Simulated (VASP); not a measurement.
Runs of VASP 6.6.1 on CdSiN2. The structure is tetragonal, space group P-4m2 (No. 115). Conventional cell: a = 3.034 Å, b = 3.034 Å, c = 5.110 Å, α = 90.00°, β = 90.00°, γ = 90.00°. Within 2.9 Å of Cd (site symmetry -4m2) lie 4 N at 2.23 Å. N (site symmetry 2mm) has 2 Si at 1.77 Å and 2 Cd at 2.23 Å within 2.4 Å. Within 2.4 Å of Si (site symmetry -4m2) lie 4 N at 1.77 Å. 

| level | k mesh | smearing | gap on the mesh (eV) | pressure (GPa) | largest force (eV/Å) |
| --- | --- | --- | --- | --- | --- |
| PBE+D4 | 6 × 6 × 4 | gaussian 0.01 eV | 1.18 | 0.8 | - |
| PBE | 6 × 6 × 4 | gaussian 0.01 eV | 1.18 | 5.1 | 0.02 |
| PBE | 6 × 6 × 4 | tetrahedron | 1.18 | 5.1 | 0.02 |
| PBE | 8 × 8 × 1 | gaussian 0.01 eV | (a) | 4.6 | - |

Alike in all rows: task single point; potentials or basis VASP PAW PBE potentials, release 64 (Cd, N, Si); no spin polarisation; cell as given; cutoff (eV) 600.

Problem. Estimate the missing entries.

Solution. (a) 1.30.

Caveats: some runs use coarse meshes; the cell stands under pressure (at least some runs).

A k mesh can miss the band edges, and the runs leave out spin-orbit coupling on Cd.

Wall-clock times with 4 atoms in the input: PBE+D4 single point, 18 s; PBE single point (3 runs), 18 to 31 s each. They ran on one MPI rank of Intel Xeon (Emerald Rapids) or Intel Xeon 8481C. Launch command: `mpirun -np 1 vasp_std > vasp.out`. The times give a sense of scale, and aren't a controlled comparison. The hosts were shared with other jobs, which can slow a run.
